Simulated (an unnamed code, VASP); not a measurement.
# Mo in VASP and in the unnamed code

Contents of INCAR:

```
SYSTEM = Mo
PREC = Accurate
ENCUT = 600
EDIFF = 1E-6
ISMEAR = -1
SIGMA = 0.1
LREAL = .FALSE.
LASPH = .TRUE.
NELM = 100
ALGO = Normal
ISIF = 3
LWAVE = .FALSE.
LCHARG = .FALSE.
GGA = B5
ALDAX = 1.0
AGGAX = 1.0
AGGAC = 1.0
ALDAC = 0.0
IBRION = 2
NSW = 80
EDIFFG = -0.01
```

Contents of KPOINTS:

```
regular mesh
0
G
  10 10 10
  0 0 0
```

File POSCAR:

```
Mo
1.0
    0.0000000000      2.7608283082      2.7608283082
    2.7608283082      0.0000000000      2.7608283082
    2.7608283082      2.7608283082      0.0000000000
Mo
2
Direct
    0.1250000000      0.1250000000      0.1250000000
    0.8750000000      0.8750000000      0.8750000000
```

Input for the unnamed code:

```yaml
crystal:
  lattice:
    - [0.0, 2.7608283082, 2.7608283082]
    - [2.7608283082, 0.0, 2.7608283082]
    - [2.7608283082, 2.7608283082, 0.0]
  atoms:
    - { symbol: Mo, position: [0.125, 0.125, 0.125] }
    - { symbol: Mo, position: [0.875, 0.875, 0.875] }
hamiltonian:
  xc: blyp
  pseudopotentials:
    kind: paw
    paw:
      Mo: "pseudopotentials/Mo.paw"
basis:
  ecutwfc: 420
  fft_grid_basis: typed
kpoints:
  mp_grid: { grid: [10, 10, 10], shift: [0, 0, 0] }
magnetization:
  spin_polarized: false
scf:
  occupations: { method: fermi_dirac, width: 0.1 }
relax:
  max_steps: 60
  f_tol: 0.01
  cell: {}
```

Alike in both runs: task relaxation of cell and atoms; functional BLYP; k mesh 10 × 10 × 10; occupations fermi-dirac, width 0.1 eV; no spin polarisation.

|  | VASP | unnamed code |
| --- | --- | --- |
| version | VASP 6.6.1 | unnamed code |
| potentials or method | VASP PAW PBE potentials, release 64 (Mo_sv), cutoff 600 eV | plane waves (420 eV) with PAW, scalar-relativistic |
| valence electrons in the cell | 28 | 28 |

The unnamed code gave:

| Property | Result |
| --- | --- |
| relaxed volume (Å³/atom) | 24.26 |
| relaxed cell length with the largest relative difference (Å) | 4.094 |

What did VASP give for the same quantities?

Relaxed volume (Å³/atom): 24.38; relaxed cell length with the largest relative difference (Å): 4.101.

VASP's potentials were made for PBE, not for BLYP.

Noted on VASP's run: the volume moved by over 15 %.

Run times:

- unnamed code: 1.9 s of wall time on 2 threads of an AMD EPYC 9R45 (Zen 5), started by `dft run input.yaml --threads 2 --pin off --max-ram 5120MiB --backend cpu --events-out ev --progress --plain --runs-dir out`.

Each run was timed once on a shared host, so it is rough. The unnamed code's time covers its whole relaxation, of 4 steps. The unnamed code was a development build.
